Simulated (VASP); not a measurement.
# TiTe2WS2 (an interface model) in VASP: single point with PBEsol+D3(BJ)

Aim: the single point of TiTe2WS2 (an interface model) with PBEsol+D3(BJ).

Program: VASP 6.6.1. These are calculated values, not measurements. Logs are shortened: lines on timing, memory, paths and dates and some standing lists are left out, and cuts for length are marked.

### Step 1. The cell of the first run

The cell holds layers of an interface, 6 atoms: a = 3.385 Å, b = 3.385 Å, c = 24.700 Å, α = 90.00°, β = 90.00°, γ = 120.00°.

### Step 2. Single point, PBEsol+D3(BJ)

INCAR

```
PREC = Accurate
ENCUT = 400
EDIFF = 1E-6
ISMEAR = 0
SIGMA = 0.04
LREAL = False
LASPH = True
NELM = 120
ALGO = Normal
ISIF = 2
LWAVE = False
LCHARG = False
LDIPOL = True
IDIPOL = 3
DIPOL = 0.5 0.5 0.508
GGA = PS
IVDW = 12
NBANDS = 34
GGA_COMPAT = False
NELMDL = -8
```

KPOINTS

```
Automatic mesh
0
Gamma
  12 12 1
```

POSCAR

```
TiTe2WS2
1.0
    3.3851507401      0.0000000000      0.0000000000
   -1.6925753700      2.9316265366      0.0000000000
    0.0000000000      0.0000000000     24.7000000000
Te W S Ti
2 1 2 1
Direct
    0.6666666667      0.3333333333      0.2983967635
    0.6666666667      0.3333333333      0.4483625207
    0.3333333333      0.6666666667      0.3733617337
    0.6666666667      0.3333333333      0.5857694482
    0.0000000000      0.0000000000      0.6992153051
    0.3333333333      0.6666666667      0.6422626499
```

Potentials or basis: VASP PAW PBE potentials, release 64 (Te, W_sv, S, Ti_sv).

Launch:

```console
$ cat potpaw_PBE.64/Te/POTCAR potpaw_PBE.64/W_sv/POTCAR potpaw_PBE.64/S/POTCAR potpaw_PBE.64/Ti_sv/POTCAR > POTCAR
$ mpirun -np 1 vasp_std > vasp.out
```

OUTCAR:

```text
PREC = Accurate
   ENCUT = 400
   EDIFF = 1E-6
   ISMEAR = 0
   LREAL = False
   LASPH = True
   NELM = 120
   ISIF = 2
   GGA = PS
   IVDW = 12
   NELMDL = -8
 IVDW          = 12

 ion  position               nearest neighbor table
   1  0.667  0.333  0.298-   3 2.69   3 2.69   3 2.69
   2  0.667  0.333  0.448-   3 2.69   3 2.69   3 2.69
   3  0.333  0.667  0.373-   1 2.69   1 2.69   1 2.69   2 2.69   2 2.69   2 2.69
   4  0.667  0.333  0.586-   6 2.40   6 2.40   6 2.40
   5  0.000  0.000  0.699-   6 2.41   6 2.41   6 2.41
   6  0.333  0.667  0.642-   4 2.40   4 2.40   4 2.40   5 2.41   5 2.41   5 2.41

  LATTYP: Found a hexagonal cell.
 ALAT       =     3.3851507401
 C/A-ratio  =     7.2965731503

  Lattice vectors:

 A1 = (   3.3851507401,   0.0000000000,   0.0000000000)
 A2 = (  -1.6925753700,   2.9316265366,   0.0000000000)
 A3 = (   0.0000000000,   0.0000000000,  24.7000000000)

Analysis of symmetry for initial positions (statically):
=====================================================================
 Subroutine PRICEL returns:
 Original cell was already a primitive cell.

 Routine SETGRP: Setting up the symmetry group for a
 hexagonal supercell.

 Subroutine GETGRP returns: Found  6 space group operations
 (whereof  6 operations were pure point group operations)
 out of a pool of 24 trial point group operations.

The static configuration has the point symmetry C_3v.

Analysis of symmetry for dynamics (positions and initial velocities):
=====================================================================
 Subroutine PRICEL returns:
 Original cell was already a primitive cell.

 Routine SETGRP: Setting up the symmetry group for a
 hexagonal supercell.

 Subroutine GETGRP returns: Found  6 space group operations
 (whereof  6 operations were pure point group operations)
 out of a pool of 24 trial point group operations.

The dynamic configuration has the point symmetry C_3v.

 Subroutine INISYM returns: Found  6 space group operations
 (whereof  6 operations are pure point group operations),
 and found     1 'primitive' translations

----------------------------------------------------------------------------------------

                                     Primitive cell

  volume of cell :     245.1227

  direct lattice vectors                    reciprocal lattice vectors
     3.385150740  0.000000000  0.000000000     0.295407820  0.170553784  0.000000000
    -1.692575370  2.931626537  0.000000000     0.000000000  0.341107569  0.000000000
     0.000000000  0.000000000 24.700000000     0.000000000  0.000000000  0.040485830

  length of vectors
     3.385150740  3.385150740 24.700000000     0.341107569  0.341107569  0.040485830

  position of ions in fractional coordinates (direct lattice)
     0.666666667  0.333333333  0.298396764
     0.666666667  0.333333333  0.448362521
     0.333333333  0.666666667  0.373361734
     0.666666667  0.333333333  0.585769448
     0.000000000  0.000000000  0.699215305
     0.333333333  0.666666667  0.642262650

  ion indices of the primitive-cell ions
   primitive index   ion index
                 1           1
                 2           2
                 3           3
                 4           4
                 5           5
                 6           6

----------------------------------------------------------------------------------------

 KPOINTS: Automatic mesh

Automatic generation of k-mesh.
 Grid dimensions read from file:
 generate k-points for:   12   12    1

 Generating k-lattice:

  Cartesian coordinates                     Fractional coordinates (reciprocal lattice)
     0.024617318  0.014212815  0.000000000     0.083333333 -0.000000000  0.000000000
     0.000000000  0.028425631  0.000000000     0.000000000  0.083333333  0.000000000
     0.000000000  0.000000000  0.040485830     0.000000000  0.000000000  1.000000000

  Length of vectors
     0.028425631  0.028425631  0.040485830

  Shift w.r.t. Gamma in fractional coordinates (k-lattice)
     0.000000000  0.000000000  0.000000000

 Subroutine IBZKPT returns following result:
 ===========================================

 Found     19 irreducible k-points:

 Following reciprocal coordinates:
            Coordinates               Weight
  0.000000  0.000000  0.000000      1.000000
  0.083333  0.000000  0.000000      6.000000
  0.166667  0.000000  0.000000      6.000000
  0.250000  0.000000  0.000000      6.000000
  0.333333  0.000000  0.000000      6.000000
  0.416667  0.000000  0.000000      6.000000
[... 11 lines left out ...]
  0.333333  0.250000  0.000000     12.000000
  0.333333  0.333333  0.000000      2.000000
   k-points           NKPTS =     19   k-points in BZ     NKDIM =     19   number of bands    NBANDS=     34
   number of dos      NEDOS =    301   number of ions     NIONS =      6
   total plane-waves  NPLWV =  93312
   dimension x,y,z NGX =    24 NGY =   24 NGZ =  162
   dimension x,y,z NGXF=    48 NGYF=   48 NGZF=  324
   ions per type =               2   1   2   1
   NGX,Y,Z   is equivalent  to a cutoff of  11.79, 11.79, 10.90 a.u.
   NGXF,Y,Z  is equivalent  to a cutoff of  23.57, 23.57, 21.81 a.u.
 SYSTEM =  unknown system
   PREC   = accura    normal or accurate (medium, high low for compatibility)
   ISTART =      0    job   : 0-new  1-cont  2-samecut
   ICHARG =      2    charge: 1-file 2-atom 10-const
   ISPIN  =      1    spin polarized calculation?
   LNONCOLLINEAR =      F non collinear calculations
   LSORBIT =      F    spin-orbit coupling
   LASPH  =      T    aspherical Exc in radial PAW
   ENCUT  =  400.0 eV  29.40 Ry    5.42 a.u.   5.52  5.52 40.28*2*pi/ulx,y,z
   NELM   =    120;   NELMIN=  2; NELMDL= -8     # of ELM steps
   EDIFF  = 0.1E-05   stopping-criterion for ELM
   LREAL  =      F    real-space projection
   EDIFFG = 0.1E-04   stopping-criterion for IOM
   NSW    =      0    number of steps for IOM
   IBRION =     -1    ionic relax: 0-MD 1-quasi-New 2-CG
   NFREE  =      0    steps in history (QN), initial steepest desc. (CG)
   ISIF   =      2    stress and relaxation
   ISYM   =      2    0-nonsym 1-usesym 2-fastsym
   POTIM  = 0.5000    time-step for ionic-motion
   TEBEG  =    0.0;   TEEND  =   0.0 temperature during run
   PSTRESS=    0.0 pullay stress
   NELECT =      50.0000    total number of electrons
   NUPDOWN=      -1.0000    fix difference up-down
   EMIN   =  10.00;   EMAX   =-10.00  energy-range for DOS
   EFERMI =   0.00;   METHOD = LEGACY
   ISMEAR =     0;   SIGMA  =   0.04  broadening in eV -4-tet -1-fermi 0-gaus
   EFERMI_NEDOS =   21; number of points for ismear=-14 and -15
   IALGO  =     38    algorithm
   IMIX   =      4    mixing-type and parameters
     AMIX     =   0.40;   BMIX     =  1.00
     AMIX_MAG =   1.60;   BMIX_MAG =  1.00
  volume/ion in A,a.u.               =      40.85       275.69
  Fermi-wavevector in a.u.,A,eV,Ry     =   0.963689  1.821108 12.635686  0.928697
  Thomas-Fermi vector in A             =   2.093256
   LORBIT       =      0    0 simple, 1 ext, 2 COOP (PROOUT), +10 PAW based schemes
   GGA     = PS    functional components
   LHFCALC =     F    Hartree Fock is set to
   AEXX    =    0.0000 exact exchange contribution
   IVDW    =    12    specifies the selected vdW correction
   LEPSILON=     F    determine dielectric tensor
   LRPA    =     F    only Hartree local field effects (RPA)
 non-spin polarized calculation
 Gauss-broadening in eV      SIGMA  =   0.04
  energy-cutoff  :      400.00
  volume of cell :      245.12
 maximum number of plane-waves:      4533
 NGX is ok and might be reduce to    24
   NGX = 11   NGY = 11   NGZ = 81

 dipolmoment           0.000000      0.000000     -0.002867 electrons x Angstroem

 number of electron      49.9999997 magnetization

 dipolmoment           0.000000      0.000000      0.059486 electrons x Angstroem

 Free energy of the ion-electron system (eV)
  ---------------------------------------------------
  ext. energy  EPLUGINS =         0.00000000
  ---------------------------------------------------
  free energy    TOTEN  =       -42.01584873 eV

  energy without entropy =      -42.01463099  energy(sigma->0) =      -42.01523986

 E-fermi :   1.2282     XC(G=0):  -5.9465

 val. band max:        1.1987517742   @ k =   0.0000   0.0000   0.0000
 cond. band min:       1.2317991501   @ k =   0.3333   0.3333   0.0000
 fundamental gap:      0.0330473759
 Fermi energy:         1.2281994271

 k-point     1 :       0.0000    0.0000    0.0000
  band No.  band energies     occupation
      1     -72.4609      2.00000
      2     -56.1871      2.00000
      3     -36.7799      2.00000
      4     -36.6026      2.00000
      5     -36.6026      2.00000
      6     -32.5397      2.00000
[... 26 lines left out ...]
     33       5.2197      0.00000
     34       5.3932      0.00000

 k-point     2 :       0.0833    0.0000    0.0000
  band No.  band energies     occupation
      1     -72.4605      2.00000
      2     -56.1861      2.00000
      3     -36.7776      2.00000
      4     -36.6141      2.00000
      5     -36.6053      2.00000
      6     -32.5377      2.00000
[... 26 lines left out ...]
     33       4.9674      0.00000
     34       5.0661      0.00000

 k-point     3 :       0.1667    0.0000    0.0000
  band No.  band energies     occupation
      1     -72.4592      2.00000
      2     -56.1834      2.00000
      3     -36.7713      2.00000
      4     -36.6453      2.00000
      5     -36.6127      2.00000
      6     -32.5324      2.00000
[... 26 lines left out ...]
     33       4.7381      0.00000
     34       5.2580      0.00000

 k-point     4 :       0.2500    0.0000    0.0000
  band No.  band energies     occupation
      1     -72.4575      2.00000
      2     -56.1799      2.00000
      3     -36.7626      2.00000
      4     -36.6877      2.00000
      5     -36.6228      2.00000
      6     -32.5556      2.00000
[... 26 lines left out ...]
     33       4.6998      0.00000
     34       5.4243      0.00000

 k-point     5 :       0.3333    0.0000    0.0000
  band No.  band energies     occupation
      1     -72.4558      2.00000
      2     -56.1764      2.00000
      3     -36.7540      2.00000
      4     -36.7298      2.00000
      5     -36.6329      2.00000
      6     -32.5919      2.00000
[... 436 lines left out ...]
 k-point    17 :       0.2500    0.2500    0.0000
  band No.  band energies     occupation
      1     -72.4542      2.00000
      2     -56.1729      2.00000
      3     -36.7453      2.00000
      4     -36.7402      2.00000
      5     -36.6748      2.00000
      6     -32.5998      2.00000
[... 26 lines left out ...]
     33       5.0356      0.00000
     34       5.7065      0.00000

 k-point    18 :       0.3333    0.2500    0.0000
  band No.  band energies     occupation
      1     -72.4535      2.00000
      2     -56.1716      2.00000
      3     -36.7423      2.00000
      4     -36.7422      2.00000
      5     -36.6918      2.00000
      6     -32.6010      2.00000
[... 26 lines left out ...]
     33       4.8760      0.00000
     34       5.3937      0.00000

 k-point    19 :       0.3333    0.3333    0.0000
  band No.  band energies     occupation
      1     -72.4533      2.00000
      2     -56.1712      2.00000
      3     -36.7410      2.00000
      4     -36.7287      2.00000
      5     -36.7125      2.00000
      6     -32.5831      2.00000
[... 26 lines left out ...]
     33       4.6635      0.00000
     34       5.2794      0.00000

------------------------ aborting loop because EDIFF is reached ----------------------------------------

 vacuum level on the upper side and lower side of the slab       (xc-potential included)         0.523        -0.535

 Edisp (eV)   -2.14684

 E8    (eV) :    -1.4660

  FORCE on cell =-STRESS in cart. coord.  units (eV):
  Direction    XX          YY          ZZ          XY          YZ          ZX
  --------------------------------------------------------------------------------------
  -------------------------------------------------------------------------------------
  Total       0.22964     0.22964     0.07324     0.00000    -0.00000    -0.00000
  in kB       1.50097     1.50097     0.47874     0.00000    -0.00000    -0.00000
  external pressure =        1.16 kB  Pullay stress =        0.00 kB

 VOLUME and BASIS-vectors are now :
 -----------------------------------------------------------------------------
  energy-cutoff  :      400.00
  volume of cell :      245.12
      direct lattice vectors                 reciprocal lattice vectors
     3.385150740  0.000000000  0.000000000     0.295407820  0.170553784  0.000000000
    -1.692575370  2.931626537  0.000000000     0.000000000  0.341107569  0.000000000
     0.000000000  0.000000000 24.700000000     0.000000000  0.000000000  0.040485830

 POSITION                                       TOTAL-FORCE (eV/Angst)
 -----------------------------------------------------------------------------------
      1.69258      0.97721      7.37040         0.000000      0.000000     -0.040904
      1.69258      0.97721     11.07455         0.000000      0.000000      0.039019
     -0.00000      1.95442      9.22203         0.000000     -0.000000     -0.000023
      1.69258      0.97721     14.46851         0.000000      0.000000     -0.020231
      0.00000      0.00000     17.27062        -0.000000      0.000000      0.024723
     -0.00000      1.95442     15.86389        -0.000000     -0.000000     -0.002585
 -----------------------------------------------------------------------------------
    total drift:                                0.000000     -0.000000     -0.000667

  FREE ENERGIE OF THE ION-ELECTRON SYSTEM (eV)
  ---------------------------------------------------
  free  energy   TOTEN  =       -44.1626838424 eV

  energy  without entropy=      -44.1614661095  energy(sigma->0) =      -44.16207498

 vacuum level on the upper side and lower side of the slab         6.985         5.900
```

Wall time 6.7 min (1 thread of Intel Xeon 8481C, shared host); peak memory 0.37 GiB.

What came out:

| Property | Result |
| --- | --- |
| Free energy | -44.1627 eV |
| Largest force | 0.041 eV/Å |
| Band gap on the k mesh | 0.01 eV (least direct gap 0.07 eV) |
| Dispersion energy per atom | -0.358 eV |

Forces on the atoms (eV/Å):
```
Te   0.000  0.000 -0.041
Te   0.000  0.000  0.039
W    0.000  0.000  0.000
S    0.000  0.000 -0.020
S    0.000  0.000  0.025
Ti   0.000  0.000 -0.003
```

Levels at points of the mesh, in eV from the valence-band top:
```csv
k point,band 22,band 23,band 24,band 25,band 26,band 27,band 28,band 29
"(0.00, 0.00, 0.00)",-0.57,-0.57,-0.03,-0.03,0.38,0.38,1.12,3.63
"(0.50, 0.00, 0.00)",-1.75,-1.50,-1.01,-0.07,0.01,1.48,1.87,2.14
```

Caveat: the smearing spreads over this small gap; the PAW data sets were made with another functional, which shifts forces and pressure a little; spin-orbit coupling is left out, which moves the levels of the heavy elements.

The gap in the log of VASP goes by the Fermi energy; the results here count the filled bands.